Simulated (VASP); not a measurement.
Wanted: the native input for a VASP 6.6.1 run.

```yaml
Task: relaxation of the atoms
Functional: PBEsol
Potentials_or_basis: VASP PAW PBE potentials, release 64 (S, W_sv)
Cutoff: 520 eV
k_mesh: 9 × 9 × 1
Occupations: gaussian, width 0.05 eV
Spin: no spin polarisation
Dipole_correction: yes
Further_INCAR_settings: ALGO = Normal; EDIFF = 1e-07; IBRION = 2; EDIFFG = -0.02; NSW = 80
```

The structure of WS4 lies in POSCAR:

```
WS4
1.0
    3.1476068040      0.0000000000      0.0000000000
   -1.5738034020      2.7259074534      0.0000000000
    0.0000000000      0.0000000000     24.6075295395
S W
4 1
Direct
    0.6666666667      0.3333333333      0.3047847606
    0.3333333333      0.6666666667      0.4363324949
    0.3333333333      0.6666666667      0.5636675051
    0.0000000000      0.0000000000      0.6952152394
    0.6666666667      0.3333333333      0.5000072975
```

These files were run (other wordings do the same):

INCAR

```
PREC = Accurate
ENCUT = 520
EDIFF = 1E-7
ISMEAR = 0
SIGMA = 0.05
LREAL = F
LASPH = T
NELM = 100
ALGO = Normal
ISIF = 2
LWAVE = F
LCHARG = F
LDIPOL = T
IDIPOL = 3
DIPOL = 0.5 0.5 0.500
GGA = PS
IBRION = 2
NSW = 80
EDIFFG = -0.02
```

KPOINTS

```
regular mesh
0
Gamma
  9 9 1
```

Potentials or basis: VASP PAW PBE potentials, release 64 (S, W_sv).

Launch:

```sh
$ cat potpaw_PBE.64/S/POTCAR potpaw_PBE.64/W_sv/POTCAR > POTCAR
$ mpirun -np 1 vasp_std > vasp.out
```

Results of the run:

```json
{
  "Energy gained by relaxing": "8.6 meV/atom",
  "Ionic steps": "33",
  "Largest force after relaxing": "0.005 eV/Å",
  "Band gap on the k mesh": "zero (bands 19 and 20 overlap by 2.11 eV)"
}
```

Caveat: the PAW data sets were made with another functional, which shifts forces and pressure a little; spin-orbit coupling is left out, which moves the levels of the heavy elements.

It took 36 min on 1 thread of AMD EPYC 7R43 64-Core Processor (Zen 3) (shared host), peak memory 0.32 GiB.
